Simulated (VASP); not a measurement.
# Sr4Sc (Pm-3m) in VASP: further runs

Sr4Sc is run at these levels: PBE; tasks: single point, relaxation of cell and atoms.

Program: VASP 6.6.1. These are calculated values, not measurements. Logs are shortened: lines on timing, memory, paths and dates and some standing lists are left out, and cuts for length are marked.

## Step 1: The cell of the first run

Symmetry: Pm-3m, No. 221, cubic system. The conventional cell has a = 6.471 Å, b = 6.471 Å, c = 6.471 Å, α = 90.00°, β = 90.00°, γ = 90.00°. Sr (site symmetry 4/mmm) has 2 Sc at 3.24 Å within 4.3 Å. Within 4.3 Å of Sc (site symmetry m-3m) lie 6 Sr at 3.24 Å.

The cell was generated, and may not be a known phase.

## Step 2: Single point, PBE

File INCAR:

```
ALGO     = Normal         # electronic algorithm
EDIFF    = 1E-6           # SCF threshold, eV
ENCUT    = 500            # plane-wave cutoff, eV
GGA      = PE             # functional
GGA_COMPAT= False        
ISIF     = 2              # what is computed and relaxed
ISMEAR   = 0              # smearing method
LASPH    = True           # aspherical terms in the spheres
LCHARG   = False          # write CHGCAR
LREAL    = False          # projectors in reciprocal space
LWAVE    = False          # write WAVECAR
NBANDS   = 34             # bands
NELM     = 120            # most SCF steps
PREC     = Accurate       # precision mode
SIGMA    = 0.2            # smearing width, eV
```

File KPOINTS:

```
k-points
0
Gamma
  3 3 3
```

File POSCAR:

```
Sr4Sc
1.0
    6.4712627192      0.0000000000      0.0000000000
    0.0000000000      6.4712627192      0.0000000000
    0.0000000000      0.0000000000      6.4712627192
Sr Sc
4 1
Direct
    0.5000000000      0.0000000000      0.0000000000
    0.0000000000      0.5000000000      0.0000000000
    0.0000000000      0.0000000000      0.5000000000
    0.5000000000      0.5000000000      0.5000000000
    0.0000000000      0.0000000000      0.0000000000
```

Potentials or basis: VASP PAW PBE potentials, release 64 (Sr_sv, Sc_sv).

On the command line:

```bash
$ cat potpaw_PBE.64/Sr_sv/POTCAR potpaw_PBE.64/Sc_sv/POTCAR > POTCAR
$ mpirun -np 1 vasp_std > vasp.out
```

OUTCAR:

```text
EDIFF = 1E-6
   ENCUT = 500
   GGA = PE
   ISIF = 2
   ISMEAR = 0
   LASPH = True
   LREAL = False
   NELM = 120
   PREC = Accurate

 ion  position               nearest neighbor table
   1  0.500  0.000  0.000-   5 3.24   5 3.24   4 4.58   2 4.58   3 4.58   4 4.58   2 4.58   4 4.58
                             4 4.58   2 4.58   3 4.58   3 4.58   3 4.58   2 4.58
   2  0.000  0.500  0.000-   5 3.24   5 3.24   4 4.58   1 4.58   3 4.58   4 4.58   1 4.58   3 4.58
                             3 4.58   3 4.58   1 4.58   4 4.58   4 4.58   1 4.58
   3  0.000  0.000  0.500-   5 3.24   5 3.24   4 4.58   1 4.58   1 4.58   2 4.58   2 4.58   2 4.58
                             4 4.58   2 4.58   1 4.58   4 4.58   1 4.58   4 4.58
   4  0.500  0.500  0.500-   1 4.58   2 4.58   3 4.58   1 4.58   2 4.58   1 4.58   3 4.58   1 4.58
                             2 4.58   3 4.58   2 4.58   3 4.58
   5  0.000  0.000  0.000-   1 3.24   2 3.24   3 3.24   3 3.24   2 3.24   1 3.24

  LATTYP: Found a simple cubic cell.
 ALAT       =     6.4712627192

  Lattice vectors:

 A1 = (   6.4712627192,   0.0000000000,   0.0000000000)
 A2 = (   0.0000000000,   6.4712627192,   0.0000000000)
 A3 = (   0.0000000000,   0.0000000000,   6.4712627192)

Analysis of symmetry for initial positions (statically):
=====================================================================
 Subroutine PRICEL returns:
 Original cell was already a primitive cell.

 Routine SETGRP: Setting up the symmetry group for a
 simple cubic supercell.

 Subroutine GETGRP returns: Found 48 space group operations
 (whereof 48 operations were pure point group operations)
 out of a pool of 48 trial point group operations.

The static configuration has the point symmetry O_h .

Analysis of symmetry for dynamics (positions and initial velocities):
=====================================================================
 Subroutine PRICEL returns:
 Original cell was already a primitive cell.

 Routine SETGRP: Setting up the symmetry group for a
 simple cubic supercell.

 Subroutine GETGRP returns: Found 48 space group operations
 (whereof 48 operations were pure point group operations)
 out of a pool of 48 trial point group operations.

The dynamic configuration has the point symmetry O_h .

 Subroutine INISYM returns: Found 48 space group operations
 (whereof 48 operations are pure point group operations),
 and found     1 'primitive' translations

----------------------------------------------------------------------------------------

                                     Primitive cell

  volume of cell :     270.9986

  direct lattice vectors                    reciprocal lattice vectors
     6.471262719  0.000000000  0.000000000     0.154529347  0.000000000  0.000000000
     0.000000000  6.471262719  0.000000000     0.000000000  0.154529347  0.000000000
     0.000000000  0.000000000  6.471262719     0.000000000  0.000000000  0.154529347

  length of vectors
     6.471262719  6.471262719  6.471262719     0.154529347  0.154529347  0.154529347

  position of ions in fractional coordinates (direct lattice)
     0.500000000  0.000000000  0.000000000
     0.000000000  0.500000000  0.000000000
     0.000000000  0.000000000  0.500000000
     0.500000000  0.500000000  0.500000000
     0.000000000  0.000000000  0.000000000

  ion indices of the primitive-cell ions
   primitive index   ion index
                 1           1
                 2           2
                 3           3
                 4           4
                 5           5

----------------------------------------------------------------------------------------

 KPOINTS: k-points

Automatic generation of k-mesh.
 Grid dimensions read from file:
 generate k-points for:    3    3    3

 Generating k-lattice:

  Cartesian coordinates                     Fractional coordinates (reciprocal lattice)
     0.051509782  0.000000000  0.000000000     0.333333333  0.000000000  0.000000000
     0.000000000  0.051509782  0.000000000     0.000000000  0.333333333  0.000000000
     0.000000000  0.000000000  0.051509782     0.000000000  0.000000000  0.333333333

  Length of vectors
     0.051509782  0.051509782  0.051509782

  Shift w.r.t. Gamma in fractional coordinates (k-lattice)
     0.000000000  0.000000000  0.000000000

 Subroutine IBZKPT returns following result:
 ===========================================

 Found      4 irreducible k-points:

 Following reciprocal coordinates:
            Coordinates               Weight
  0.000000  0.000000  0.000000      1.000000
  0.333333  0.000000  0.000000      6.000000
  0.333333  0.333333  0.000000     12.000000
  0.333333  0.333333  0.333333      8.000000
   k-points           NKPTS =      4   k-points in BZ     NKDIM =      4   number of bands    NBANDS=     34
   number of dos      NEDOS =    301   number of ions     NIONS =      5
   total plane-waves  NPLWV = 110592
   dimension x,y,z NGX =    48 NGY =   48 NGZ =   48
[... 103 lines left out ...]
     32       1.8710      0.00000
     33       2.9233      0.00000
     34       2.9233      0.00000

 k-point     2 :       0.3333    0.0000    0.0000
  band No.  band energies     occupation
      1     -48.6175      2.00000
      2     -35.9821      2.00000
      3     -34.9645      2.00000
      4     -34.9617      2.00000
      5     -34.9603      2.00000
      6     -27.3000      2.00000
      7     -27.3000      2.00000
      8     -27.2971      2.00000
      9     -17.9203      2.00000
     10     -17.9201      2.00000
     11     -17.9201      2.00000
     12     -17.0140      2.00000
     13     -17.0078      2.00000
     14     -17.0078      2.00000
     15     -16.9544      2.00000
     16     -16.9521      2.00000
     17     -16.9521      2.00000
     18     -16.9494      2.00000
     19     -16.9425      2.00000
     20     -16.9425      2.00000
     21      -1.8106      2.00000
     22      -0.4247      2.00000
     23       1.0075      1.60703
     24       1.0482      1.42903
     25       1.0506      1.41740
     26       1.0506      1.41740
     27       1.1664      0.78794
     28       1.7130      0.00004
     29       1.7315      0.00002
     30       1.7315      0.00002
     31       1.9091      0.00000
     32       2.5609      0.00000
     33       2.6756      0.00000
     34       3.1083      0.00000

 k-point     3 :       0.3333    0.3333    0.0000
  band No.  band energies     occupation
      1     -48.6175      2.00000
      2     -35.9821      2.00000
      3     -34.9637      2.00000
      4     -34.9620      2.00000
      5     -34.9611      2.00000
      6     -27.2999      2.00000
      7     -27.2970      2.00000
      8     -27.2970      2.00000
      9     -17.9207      2.00000
     10     -17.9203      2.00000
     11     -17.9198      2.00000
     12     -17.0339      2.00000
     13     -17.0010      2.00000
     14     -16.9910      2.00000
     15     -16.9755      2.00000
     16     -16.9529      2.00000
     17     -16.9523      2.00000
     18     -16.9500      2.00000
     19     -16.9493      2.00000
     20     -16.9324      2.00000
     21      -1.3628      2.00000
     22      -0.1573      2.00000
     23       0.1202      2.00000
     24       0.7627      1.99027
     25       1.1201      1.04616
     26       1.1463      0.89912
     27       1.5719      0.00171
     28       1.7418      0.00001
     29       1.8649      0.00000
     30       2.1152      0.00000
     31       2.3258      0.00000
     32       2.4413      0.00000
     33       2.4829      0.00000
     34       2.6109      0.00000

 k-point     4 :       0.3333    0.3333    0.3333
  band No.  band energies     occupation
      1     -48.6175      2.00000
      2     -35.9821      2.00000
      3     -34.9633      2.00000
      4     -34.9620      2.00000
      5     -34.9620      2.00000
      6     -27.2970      2.00000
      7     -27.2970      2.00000
      8     -27.2970      2.00000
      9     -17.9209      2.00000
     10     -17.9209      2.00000
     11     -17.9203      2.00000
     12     -17.0546      2.00000
     13     -16.9888      2.00000
     14     -16.9888      2.00000
     15     -16.9760      2.00000
     16     -16.9731      2.00000
     17     -16.9731      2.00000
     18     -16.9328      2.00000
     19     -16.9328      2.00000
     20     -16.9319      2.00000
     21      -0.9326      2.00000
     22       0.1758      2.00000
     23       0.2841      2.00000
     24       0.2841      2.00000
     25       1.0066      1.61066
     26       1.0425      1.45596
     27       1.0425      1.45595
     28       1.6490      0.00023
     29       2.1762      0.00000
     30       2.1762      0.00000
     31       2.4764      0.00000
     32       2.4764      0.00000
     33       2.6320      0.00000
     34       2.9763      0.00000

------------------------ aborting loop because EDIFF is reached ----------------------------------------

  FORCE on cell =-STRESS in cart. coord.  units (eV):
  Direction    XX          YY          ZZ          XY          YZ          ZX
  --------------------------------------------------------------------------------------
  -------------------------------------------------------------------------------------
  Total       -0.1406609     -0.1406609     -0.1406609     -0.0000000     -0.0000000     -0.0000000
  in kB       -0.8316043     -0.8316043     -0.8316043     -0.0000000     -0.0000000     -0.0000000
  external PRESSURE =      -0.8316043 kB  Pullay stress =       0.0000000 kB

 VOLUME and BASIS-vectors are now :
 -----------------------------------------------------------------------------
  energy-cutoff  :      500.00
  volume of cell :      271.00
      direct lattice vectors                 reciprocal lattice vectors
     6.471262719  0.000000000  0.000000000     0.154529347  0.000000000  0.000000000
     0.000000000  6.471262719  0.000000000     0.000000000  0.154529347  0.000000000
     0.000000000  0.000000000  6.471262719     0.000000000  0.000000000  0.154529347

 POSITION                                       TOTAL-FORCE (eV/Angst)
 -----------------------------------------------------------------------------------
      3.23563      0.00000      0.00000         0.000000      0.000000      0.000000
      0.00000      3.23563      0.00000         0.000000      0.000000      0.000000
      0.00000      0.00000      3.23563         0.000000      0.000000      0.000000
      3.23563      3.23563      3.23563         0.000000      0.000000      0.000000
      0.00000      0.00000      0.00000         0.000000      0.000000      0.000000
 -----------------------------------------------------------------------------------
    total drift:                                0.000000     -0.000000      0.000000

  FREE ENERGIE OF THE ION-ELECTRON SYSTEM (eV)
  ---------------------------------------------------
  free  energy   TOTEN  =       -10.3459927966 eV

  energy  without entropy=      -10.0549111606  energy(sigma->0) =      -10.20045198
```

Wall time 67 s (1 thread of Intel Xeon 8481C, shared host); peak memory 0.32 GiB.

What came out:

| Item | Value |
| --- | --- |
| Free energy | -10.3460 eV |
| Pressure | -0.1 GPa |
| Band gap on the k mesh | zero (an odd number of electrons rules out a gap without spin polarisation) |

## Step 3: Relaxation of cell and atoms, PBE

This run uses another cell than the first one, of 29.11 Å³/atom.

File INCAR:

```
SYSTEM = Sr4Sc
PREC = Accurate ; ENCUT = 500
EDIFF = 1E-7 ; ISMEAR = 0
SIGMA = 0.2 ; LREAL = .FALSE.
LASPH = .TRUE. ; NELM = 120
ALGO = Normal ; ISIF = 3
LWAVE = .FALSE. ; LCHARG = .FALSE.
GGA = PE ; IBRION = 2
NSW = 36 ; EDIFFG = -0.08
GGA_COMPAT = .FALSE. ; NELMIN = 4
```

File KPOINTS:

```
Automatic mesh
0
G
  3 3 3
  0 0 0
```

File POSCAR:

```
Sr4Sc
1.0
    5.2601552600      0.0000000000      0.0000000000
    0.0000000000      5.2601552600      0.0000000000
    0.0000000000      0.0000000000      5.2601552600
Sr Sc
4 1
Direct
    0.0000000000      0.0000000000      0.0000000000
    0.5000000000      0.0000000000      0.0000000000
    0.0000000000      0.5000000000      0.0000000000
    0.0000000000      0.0000000000      0.5000000000
    0.5000000000      0.5000000000      0.5000000000
```

Potentials or basis: VASP PAW PBE potentials, release 64 (Sr_sv, Sc_sv).

On the command line:

```bash
$ cat potpaw_PBE.64/Sr_sv/POTCAR potpaw_PBE.64/Sc_sv/POTCAR > POTCAR
$ mpirun -np 1 vasp_std > vasp.out
```

Run time: 5.2 min. Hardware: 1 thread of Intel Xeon 8481C, shared host; peak memory 0.25 GiB.

Results (log left out):

* Free energy: -7.5975 eV
* Relaxed volume: 52.54 Å³/atom
* Relaxed cell: a = 6.405 Å, b = 6.405 Å, c = 6.405 Å, α = 90.00°, β = 90.00°, γ = 90.00°
* Space group after relaxing (to 0.1 Å): Pm-3m (No. 221)
* Energy gained by relaxing: 628.2 meV/atom
* Ionic steps: 5
* Pressure after relaxing: -0.1 GPa
* Band gap on the k mesh: zero (an odd number of electrons rules out a gap without spin polarisation)

Step by step:
```tsv
step	energy change (eV)	largest force (eV/Å)	pressure (GPa)	volume (Å³)
1	0.0000	0.0000	14.93	145.54
2	-2.8291	0.0000	2.46	210.50
3	-3.0756	0.0000	0.97	234.16
4	-3.0811	0.0000	-0.62	286.67
5	-3.1410	0.0000	-0.13	262.72
```

Final structure:
```
Sr Sc
1.0
     6.40467    0.00000    0.00000
     0.00000    6.40467    0.00000
     0.00000    0.00000    6.40467
Sr Sc
4 1
Direct
  0.00000 0.00000 0.00000
  0.50000 0.00000 0.00000
  0.00000 0.50000 0.00000
  0.00000 0.00000 0.50000
  0.50000 0.50000 0.50000
```

Levels at points of the mesh, in eV from the Fermi level:
```csv
k point,band 23,band 24,band 25,band 26,band 27,band 28,band 29,band 30
"(0.00, 0.00, 0.00)",-0.36,-0.36,-0.36,-0.32,-0.32,0.65,0.66,0.66
```

Caveat: the k points lie up to 0.33 Å⁻¹ apart in the final cell, too coarse for converged energies and pressures of a metal; the volume moved by over 15 % at a fixed basis, so the end points are rough.

## Step 4: Relaxation of cell and atoms, PBE

This run uses another cell than the first one, of 32.16 Å³/atom.

File INCAR:

```
PREC = Accurate ; ENCUT = 500
EDIFF = 1E-7 ; ISMEAR = 0
SIGMA = 0.2 ; LREAL = False
LASPH = True ; NELM = 120
ALGO = Normal ; ISIF = 3
LWAVE = False ; LCHARG = False
GGA = PE ; IBRION = 2
NSW = 36 ; EDIFFG = -0.08
GGA_COMPAT = False ; NELMIN = 4
```

File KPOINTS:

```
Automatic mesh
0
Gamma
  3 3 3
```

File POSCAR:

```
Sr4Sc
1.0
    5.4379641900      0.0000000000      0.0000000000
    0.0000000000      5.4379641900      0.0000000000
    0.0000000000      0.0000000000      5.4379641900
Sr Sc
4 1
Direct
    0.5000000000      0.0000000000      0.0000000000
    0.0000000000      0.5000000000      0.0000000000
    0.0000000000      0.0000000000      0.5000000000
    0.5000000000      0.5000000000      0.5000000000
    0.0000000000      0.0000000000      0.0000000000
```

On the command line:

```bash
$ cat potpaw_PBE.64/Sr_sv/POTCAR potpaw_PBE.64/Sc_sv/POTCAR > POTCAR
$ mpirun -np 1 vasp_std > vasp.out
```

Run time: 3.2 min. Hardware: 1 thread of Intel Xeon (Emerald Rapids), shared host; peak memory 0.25 GiB.

The run converged. Its results:

| Quantity | Value |
| --- | --- |
| Free energy | -10.3182 eV |
| Relaxed volume | 53.95 Å³/atom |
| Relaxed cell | a = 6.461 Å, b = 6.461 Å, c = 6.461 Å, α = 90.00°, β = 90.00°, γ = 90.00° |
| Space group after relaxing (to 0.1 Å) | Pm-3m (No. 221) |
| Energy gained by relaxing | 526.7 meV/atom |
| Ionic steps | 5 |
| Pressure after relaxing | -0.1 GPa |
| Band gap on the k mesh | zero (an odd number of electrons rules out a gap without spin polarisation) |

The path:
```csv
step,energy change (eV),largest force (eV/Å),pressure (GPa),volume (Å³)
1,0.0000,0.0000,11.55,160.81
2,-2.2979,0.0000,2.53,221.00
3,-2.5940,0.0000,0.76,250.97
4,-2.3797,0.0000,-1.44,318.81
5,-2.6333,0.0000,-0.06,269.75
```

Final structure:
```yaml
crystal:
  lattice:
    - [6.46133, 0.00000, 0.00000]
    - [0.00000, 6.46133, 0.00000]
    - [0.00000, 0.00000, 6.46133]
  atoms:
    - { symbol: Sr, position: [0.50000, 0.00000, 0.00000] }
    - { symbol: Sr, position: [0.00000, 0.50000, 0.00000] }
    - { symbol: Sr, position: [0.00000, 0.00000, 0.50000] }
    - { symbol: Sr, position: [0.50000, 0.50000, 0.50000] }
    - { symbol: Sc, position: [0.00000, 0.00000, 0.00000] }
```

Levels at points of the mesh, in eV from the Fermi level:
```tsv
k point	band 24	band 25	band 26	band 27	band 28	band 29
(0.00, 0.00, 0.00)	-0.29	-0.24	-0.24	-0.24	0.60	0.60
```

Caveat: the k points lie up to 0.32 Å⁻¹ apart in the final cell, too coarse for converged energies and pressures of a metal; the volume moved by over 15 % at a fixed basis, so the end points are rough.

## Step 5: Summary

| task | cell | gap on the mesh (eV) | pressure (GPa) | relaxed volume (Å³/atom) |
| --- | --- | --- | --- | --- |
| single point | a = 6.471 Å, 5 atoms, atomic positions A | none | -0.1 | - |
| relaxation of cell and atoms | relaxed from a = 5.260 Å, 5 atoms, atomic positions B | none | -0.1 | 52.54 |
| relaxation of cell and atoms | relaxed from a = 5.438 Å, 5 atoms, atomic positions A | none | -0.1 | 53.95 |

Alike in all rows: level PBE; potentials or basis VASP PAW PBE potentials, release 64 (Sr_sv, Sc_sv); no spin polarisation; k mesh 3 × 3 × 3; cutoff (eV) 500; smearing gaussian 0.2 eV.

Caveats: some runs use coarse meshes; the volume moved by over 15 % at a fixed basis, so the end points are rough (at least some runs).

Total energies depend on the potentials used, so only differences within one code and one set of settings carry meaning.
